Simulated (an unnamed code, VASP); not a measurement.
## One calculation of As, two programs

File INCAR:

```
SYSTEM = As
PREC = Accurate
ENCUT = 600
EDIFF = 1E-7
ISMEAR = 0
SIGMA = 0.1
LREAL = .False.
LASPH = .True.
NELM = 100
ALGO = Normal
ISIF = 3
LWAVE = .False.
LCHARG = .False.
GGA = PE
IBRION = 2
NSW = 100
EDIFFG = -0.01
```

The input KPOINTS:

```
Automatic mesh
0
Gamma
  15 15 6
  0 0 0
```

File POSCAR:

```
As
1.0
    3.6589568534      0.0000000000      0.0000000000
   -1.8294784267      3.1687495864      0.0000000000
    0.0000000000      0.0000000000      8.8820638856
As
4
Direct
    0.0000000000      0.0000000000      0.9256874942
    0.0000000000      0.0000000000      0.4256874942
    0.3333333333      0.6666666667      0.0793125058
    0.6666666667      0.3333333333      0.5793125058
```

Input for the unnamed code:

```yaml
crystal:
  lattice:
    - [3.6589568534, 0.0, 0.0]
    - [-1.8294784267, 3.1687495864, 0.0]
    - [0.0, 0.0, 8.8820638856]
  atoms:
    - { symbol: As, position: [0.0, 0.0, 0.9256874942] }
    - { symbol: As, position: [0.0, 0.0, 0.4256874942] }
    - { symbol: As, position: [0.3333333333, 0.6666666667, 0.0793125058] }
    - { symbol: As, position: [0.6666666667, 0.3333333333, 0.5793125058] }
basis:
  ecutwfc: 420
kpoints:
  mp_grid: { grid: [15, 15, 6] }
hamiltonian:
  xc: pbe
scf:
  occupations: { method: gaussian, width: 0.1 }
output:
  forces: true
  stress: true
  eigenvalues: true
relax:
  adjacent_minimum: "off"
  f_tol: 0.01
  max_steps: 80
  cell: { stress_tol: 0.05 }
```

Alike in both runs: task relaxation of cell and atoms; functional PBE; k mesh 15 × 15 × 6; occupations gaussian, width 0.1 eV; no spin polarisation.

|  | VASP | unnamed code |
| --- | --- | --- |
| version | VASP 6.6.1 | unnamed code |
| potentials or method | VASP PAW PBE potentials, release 64 (As) | scalar-relativistic, plane waves, PAW |
| plane-wave cutoff (eV) | 600 | 420 |
| valence electrons in the cell | 20 | 60 |

```tsv
	VASP	unnamed code	unnamed code less VASP
relaxed volume (Å³/atom)	25.83	30.09	+4.269
relaxed length of the cell vector where the two differ most in proportion (Å)	8.906	10.640	+1.7344
```

One of these differences is far larger than is usual between the two programs; its cause wasn't traced. VASP's potentials hold 20 valence electrons a cell and the unnamed code's 60, so a difference there can come from the potentials and not from the codes.
